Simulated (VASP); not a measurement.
# HfB2 (P6/mmm) in VASP: single point with r2SCAN

Aim: the single point of HfB2 with r2SCAN.

Everything below comes from runs of VASP 6.6.1. Logs are shortened: lines on timing, memory, paths and dates and some standing lists are left out, and cuts for length are marked.

## (1) The cell of the first run

Symmetry: P6/mmm, No. 191, hexagonal system. Conventional cell: a = 3.192 Å, b = 3.192 Å, c = 3.562 Å, α = 90.00°, β = 90.00°, γ = 120.00°. Hf (site symmetry 6/mmm) has 12 B at 2.56 Å and 6 Hf at 3.19 Å within 3.4 Å. Within 2.4 Å of B (site symmetry -6m2) lie 3 B at 1.84 Å.

## (2) Single point, r2SCAN (10.47 Å³/atom)

The input, POSCAR:

```
HfB2
1.0
    3.1915672868      0.0000000000      0.0000000000
   -1.5957836434      2.7639783482      0.0000000000
    0.0000000000      0.0000000000      3.5619773291
Hf B
1 2
Direct
    0.0000000000      0.0000000000      0.0000000000
    0.3333333333      0.6666666667      0.5000000000
    0.6666666667      0.3333333333      0.5000000000
```

The input, INCAR.step1:

```
SYSTEM = HfB2
PREC = Accurate
ENCUT = 550
ISMEAR = 0
SIGMA = 0.1
LREAL = .FALSE.
LASPH = .TRUE.
NELM = 120
NBANDS = 15
GGA = PE
ALGO = Normal
EDIFF = 1E-5
LWAVE = .TRUE.
LCHARG = .FALSE.
GGA_COMPAT = .FALSE.
```

The input, INCAR.step2:

```
SYSTEM = HfB2
PREC = Accurate
ENCUT = 550
EDIFF = 1E-6
ISMEAR = 0
SIGMA = 0.1
LREAL = .FALSE.
LASPH = .TRUE.
NELM = 120
ALGO = Normal
ISIF = 2
LWAVE = .FALSE.
LCHARG = .TRUE.
METAGGA = R2SCAN
LMIXTAU = .TRUE.
LELF = .TRUE.
LVHAR = .TRUE.
NBANDS = 15
ISTART = 1
GGA_COMPAT = .FALSE.
```

The input, KPOINTS:

```
regular mesh
0
G
  18 18 12
  0 0 0
```

Potentials or basis: VASP PAW PBE potentials, release 64 (Hf_pv, B).

Started as:

```sh
cat potpaw_PBE.64/Hf_pv/POTCAR potpaw_PBE.64/B/POTCAR > POTCAR
cp INCAR.step1 INCAR
mpirun -np 1 vasp_std > vasp.out
cp INCAR.step2 INCAR
mpirun -np 1 vasp_std > vasp.out
```

OUTCAR:

```text
SYSTEM = HfB2
   PREC = Accurate
   ENCUT = 550
   EDIFF = 1E-6
   ISMEAR = 0
   LREAL = .FALSE.
   LASPH = .TRUE.
   NELM = 120
   ISIF = 2
   METAGGA = R2SCAN
   ISTART = 1

 ion  position               nearest neighbor table
   1  0.000  0.000  0.000-   2 2.56   3 2.56   2 2.56   3 2.56   2 2.56   2 2.56   3 2.56   3 2.56
                             3 2.56   3 2.56   2 2.56   2 2.56
   2  0.333  0.667  0.500-   3 1.84   3 1.84   3 1.84   1 2.56   1 2.56   1 2.56   1 2.56   1 2.56
                             1 2.56
   3  0.667  0.333  0.500-   2 1.84   2 1.84   2 1.84   1 2.56   1 2.56   1 2.56   1 2.56   1 2.56
                             1 2.56

  LATTYP: Found a hexagonal cell.
 ALAT       =     3.1915672868
 C/A-ratio  =     1.1160589795

  Lattice vectors:

 A1 = (   3.1915672868,   0.0000000000,   0.0000000000)
 A2 = (  -1.5957836434,   2.7639783482,   0.0000000000)
 A3 = (   0.0000000000,   0.0000000000,   3.5619773291)

Analysis of symmetry for initial positions (statically):
=====================================================================
 Subroutine PRICEL returns:
 Original cell was already a primitive cell.

 Routine SETGRP: Setting up the symmetry group for a
 hexagonal supercell.

 Subroutine GETGRP returns: Found 24 space group operations
 (whereof 24 operations were pure point group operations)
 out of a pool of 24 trial point group operations.

The static configuration has the point symmetry D_6h.

Analysis of symmetry for dynamics (positions and initial velocities):
=====================================================================
 Subroutine PRICEL returns:
 Original cell was already a primitive cell.

 Routine SETGRP: Setting up the symmetry group for a
 hexagonal supercell.

 Subroutine GETGRP returns: Found 24 space group operations
 (whereof 24 operations were pure point group operations)
 out of a pool of 24 trial point group operations.

The dynamic configuration has the point symmetry D_6h.

 Subroutine INISYM returns: Found 24 space group operations
 (whereof 24 operations are pure point group operations),
 and found     1 'primitive' translations

----------------------------------------------------------------------------------------

                                     Primitive cell

  volume of cell :      31.4217

  direct lattice vectors                    reciprocal lattice vectors
     3.191567287  0.000000000  0.000000000     0.313325683  0.180898667  0.000000000
    -1.595783643  2.763978348  0.000000000     0.000000000  0.361797335  0.000000000
     0.000000000  0.000000000  3.561977329     0.000000000  0.000000000  0.280742943

  length of vectors
     3.191567287  3.191567287  3.561977329     0.361797335  0.361797335  0.280742943

  position of ions in fractional coordinates (direct lattice)
     0.000000000  0.000000000  0.000000000
     0.333333333  0.666666667  0.500000000
     0.666666667  0.333333333  0.500000000

  ion indices of the primitive-cell ions
   primitive index   ion index
                 1           1
                 2           2
                 3           3

----------------------------------------------------------------------------------------

 KPOINTS: regular mesh

Automatic generation of k-mesh.
 Grid dimensions read from file:
 generate k-points for:   18   18   12

 Generating k-lattice:

  Cartesian coordinates                     Fractional coordinates (reciprocal lattice)
     0.017406982  0.010049926  0.000000000     0.055555556 -0.000000000  0.000000000
     0.000000000  0.020099852  0.000000000     0.000000000  0.055555556  0.000000000
     0.000000000  0.000000000  0.023395245     0.000000000  0.000000000  0.083333333

  Length of vectors
     0.020099852  0.020099852  0.023395245

  Shift w.r.t. Gamma in fractional coordinates (k-lattice)
     0.000000000  0.000000000  0.000000000

 Subroutine IBZKPT returns following result:
 ===========================================

 Found    259 irreducible k-points:

 Following reciprocal coordinates:
            Coordinates               Weight
  0.000000  0.000000  0.000000      1.000000
  0.055556 -0.000000  0.000000      6.000000
  0.111111 -0.000000  0.000000      6.000000
  0.166667 -0.000000  0.000000      6.000000
  0.222222 -0.000000  0.000000      6.000000
  0.277778  0.000000  0.000000      6.000000
[... 16 lines left out ...]
  0.333333  0.111111  0.000000     12.000000
  0.388889  0.111111  0.000000     12.000000
 [... further k-points ...]
   k-points           NKPTS =    259   k-points in BZ     NKDIM =    259   number of bands    NBANDS=     15
   number of dos      NEDOS =    301   number of ions     NIONS =      3
   total plane-waves  NPLWV =  16128
   dimension x,y,z NGX =    24 NGY =   24 NGZ =   28
   dimension x,y,z NGXF=    48 NGYF=   48 NGZF=   56
   ions per type =               1   2
   NGX,Y,Z   is equivalent  to a cutoff of  12.50, 12.50, 13.07 a.u.
   NGXF,Y,Z  is equivalent  to a cutoff of  25.00, 25.00, 26.14 a.u.
 SYSTEM =  HfB2
   PREC   = accura    normal or accurate (medium, high low for compatibility)
   ISTART =      1    job   : 0-new  1-cont  2-samecut
   ICHARG =      0    charge: 1-file 2-atom 10-const
   ISPIN  =      1    spin polarized calculation?
   LNONCOLLINEAR =      F non collinear calculations
   LSORBIT =      F    spin-orbit coupling
   LASPH  =      T    aspherical Exc in radial PAW
   ENCUT  =  550.0 eV  40.42 Ry    6.36 a.u.   6.10  6.10  6.81*2*pi/ulx,y,z
   NELM   =    120;   NELMIN=  2; NELMDL=  0     # of ELM steps
   EDIFF  = 0.1E-05   stopping-criterion for ELM
   LREAL  =      F    real-space projection
   EDIFFG = 0.1E-04   stopping-criterion for IOM
   NSW    =      0    number of steps for IOM
   IBRION =     -1    ionic relax: 0-MD 1-quasi-New 2-CG
   NFREE  =      0    steps in history (QN), initial steepest desc. (CG)
   ISIF   =      2    stress and relaxation
   ISYM   =      2    0-nonsym 1-usesym 2-fastsym
   POTIM  = 0.5000    time-step for ionic-motion
   TEBEG  =    0.0;   TEEND  =   0.0 temperature during run
   PSTRESS=    0.0 pullay stress
   NELECT =      16.0000    total number of electrons
   NUPDOWN=      -1.0000    fix difference up-down
   EMIN   =  10.00;   EMAX   =-10.00  energy-range for DOS
   EFERMI =   0.00;   METHOD = LEGACY
   ISMEAR =     0;   SIGMA  =   0.10  broadening in eV -4-tet -1-fermi 0-gaus
   EFERMI_NEDOS =   21; number of points for ismear=-14 and -15
   IALGO  =     38    algorithm
   IMIX   =      4    mixing-type and parameters
     AMIX     =   0.40;   BMIX     =  1.00
     AMIX_MAG =   1.60;   BMIX_MAG =  1.00
  volume/ion in A,a.u.               =      10.47        70.68
  Fermi-wavevector in a.u.,A,eV,Ry     =   1.307289  2.470418 23.252413  1.709004
  Thomas-Fermi vector in A             =   2.438034
   LORBIT       =      0    0 simple, 1 ext, 2 COOP (PROOUT), +10 PAW based schemes
   METAGGA = R2SCAN    functional components
   LHFCALC =     F    Hartree Fock is set to
   AEXX    =    0.0000 exact exchange contribution
   IVDW    =     0    specifies the selected vdW correction
   LEPSILON=     F    determine dielectric tensor
   LRPA    =     F    only Hartree local field effects (RPA)
 non-spin polarized calculation
 Gauss-broadening in eV      SIGMA  =   0.10
  energy-cutoff  :      550.00
  volume of cell :       31.42
 maximum number of plane-waves:       942
   NGX = 13   NGY = 13   NGZ = 13

 number of electron      16.0000002 magnetization

 Free energy of the ion-electron system (eV)
  ---------------------------------------------------
  ext. energy  EPLUGINS =         0.00000000
  ---------------------------------------------------
  free energy    TOTEN  =       -63.00710589 eV

  energy without entropy =      -63.00575200  energy(sigma->0) =      -63.00642895

 E-fermi :   7.3757     XC(G=0): -13.2528

 val. band max:        7.3647387882   @ k =   0.1111  -0.0000   0.4167
 cond. band min:       7.3936730495   @ k =   0.0000   0.0000   0.2500
 fundamental gap:      0.0289342613
 Fermi energy:         7.3757056417

 k-point     1 :       0.0000    0.0000    0.0000
  band No.  band energies     occupation
      1     -24.7980      2.00000
      2     -24.3404      2.00000
      3     -24.3404      2.00000
      4      -7.0604      2.00000
      5       4.1423      2.00000
      6       4.2762      2.00000
      7       4.4008      2.00000
      8       4.4008      2.00000
      9      11.2427      0.00000
     10      11.2427      0.00000
     11      11.8552      0.00000
     12      11.8552      0.00000
     13      12.0691      0.00000
     14      12.2748      0.00000
     15      12.2748      0.00000

 k-point     2 :       0.0556   -0.0000    0.0000
  band No.  band energies     occupation
      1     -24.7946      2.00000
      2     -24.3614      2.00000
      3     -24.3451      2.00000
      4      -6.9939      2.00000
      5       4.0947      2.00000
      6       4.1791      2.00000
      7       4.3460      2.00000
      8       4.3896      2.00000
      9      11.1962      0.00000
     10      11.1988      0.00000
     11      11.3238      0.00000
     12      11.4237      0.00000
     13      12.3776      0.00000
     14      12.7107      0.00000
     15      12.9081      0.00000

 k-point     3 :       0.1111   -0.0000    0.0000
  band No.  band energies     occupation
      1     -24.7849      2.00000
      2     -24.4213      2.00000
      3     -24.3584      2.00000
      4      -6.7969      2.00000
      5       3.5977      2.00000
      6       3.9655      2.00000
      7       4.3516      2.00000
      8       4.5366      2.00000
      9      10.3672      0.00000
     10      11.0577      0.00000
     11      11.0663      0.00000
     12      11.5002      0.00000
     13      12.9660      0.00000
     14      13.2207      0.00000
     15      13.8790      0.00000

 k-point     4 :       0.1667   -0.0000    0.0000
  band No.  band energies     occupation
      1     -24.7699      2.00000
      2     -24.5118      2.00000
      3     -24.3787      2.00000
      4      -6.4774      2.00000
      5       2.8051      2.00000
      6       3.7871      2.00000
      7       4.2783      2.00000
      8       4.7930      2.00000
      9       9.6717      0.00000
     10      10.8770      0.00000
     11      10.9315      0.00000
     12      11.5474      0.00000
     13      13.1349      0.00000
     14      14.2630      0.00000
     15      14.3451      0.00000
[... 307 lines left out ...]
 k-point    22 :       0.2778    0.1111    0.0000
  band No.  band energies     occupation
      1     -24.8358      2.00000
      2     -24.7081      2.00000
      3     -24.4935      2.00000
      4      -4.7277      2.00000
      5       0.1214      2.00000
      6       2.8004      2.00000
      7       3.3398      2.00000
      8       5.9016      2.00000
      9       8.4208      0.00000
     10       9.3058      0.00000
     11      12.3398      0.00000
     12      12.4057      0.00000
     13      13.6500      0.00000
     14      15.7335      0.00000
     15      16.9896      0.00000

 k-point    23 :       0.3333    0.1111    0.0000
  band No.  band energies     occupation
      1     -24.9081      2.00000
      2     -24.6937      2.00000
      3     -24.5192      2.00000
      4      -4.0404      2.00000
      5      -0.7558      2.00000
      6       2.5520      2.00000
      7       3.2851      2.00000
      8       5.8549      2.00000
      9       7.9526      0.00000
     10       9.9692      0.00000
     11      12.1849      0.00000
     12      13.1119      0.00000
     13      13.5571      0.00000
     14      16.6290      0.00000
     15      16.7189      0.00000

 k-point    24 :       0.3889    0.1111    0.0000
  band No.  band energies     occupation
      1     -24.9548      2.00000
      2     -24.6844      2.00000
      3     -24.5359      2.00000
      4      -3.2910      2.00000
      5      -1.6240      2.00000
      6       2.3981      2.00000
      7       3.2595      2.00000
      8       5.7745      2.00000
      9       7.6509      0.00010
     10      10.7970      0.00000
     11      12.0815      0.00000
     12      12.8852      0.00000
     13      14.2088      0.00000
     14      15.8246      0.00000
     15      17.5673      0.00000

 [... further k-points ...]

------------------------ aborting loop because EDIFF is reached ----------------------------------------

  FORCE on cell =-STRESS in cart. coord.  units (eV):
  Direction    XX          YY          ZZ          XY          YZ          ZX
  --------------------------------------------------------------------------------------
  -------------------------------------------------------------------------------------
  Total       -2.7478042     -2.7478042     -2.7463557      0.0000000     -0.0000000      0.0000000
  in kB     -140.1091752   -140.1091752   -140.0353154      0.0000000     -0.0000000      0.0000000
  external PRESSURE =    -140.0845553 kB  Pullay stress =       0.0000000 kB

 VOLUME and BASIS-vectors are now :
 -----------------------------------------------------------------------------
  energy-cutoff  :      550.00
  volume of cell :       31.42
      direct lattice vectors                 reciprocal lattice vectors
     3.191567287  0.000000000  0.000000000     0.313325683  0.180898667  0.000000000
    -1.595783643  2.763978348  0.000000000     0.000000000  0.361797335  0.000000000
     0.000000000  0.000000000  3.561977329     0.000000000  0.000000000  0.280742943

 POSITION                                       TOTAL-FORCE (eV/Angst)
 -----------------------------------------------------------------------------------
      0.00000      0.00000      0.00000         0.000000      0.000000      0.000000
     -0.00000      1.84265      1.78099         0.000000     -0.000000     -0.000000
      1.59578      0.92133      1.78099        -0.000000      0.000000      0.000000
 -----------------------------------------------------------------------------------
    total drift:                               -0.000000      0.000000     -0.000000

  FREE ENERGIE OF THE ION-ELECTRON SYSTEM (eV)
  ---------------------------------------------------
  free  energy   TOTEN  =       -63.0071058908 eV

  energy  without entropy=      -63.0057519993  energy(sigma->0) =      -63.00642895
```

Run time: 5 min. Hardware: 1 thread of Intel Xeon 8481C, shared host; peak memory 0.26 GiB.

What came out:

- Free energy: -63.0071 eV
- Pressure: -14.0 GPa
- Band gap on the k mesh: zero (bands 8 and 9 overlap by 1.45 eV)

Caveat: the cell stands under tension; the PAW data sets were made with another functional, which shifts forces and pressure a little; spin-orbit coupling is left out, which moves the levels of the heavy elements.

The gap in the log of VASP goes by the Fermi energy; the results here count the filled bands.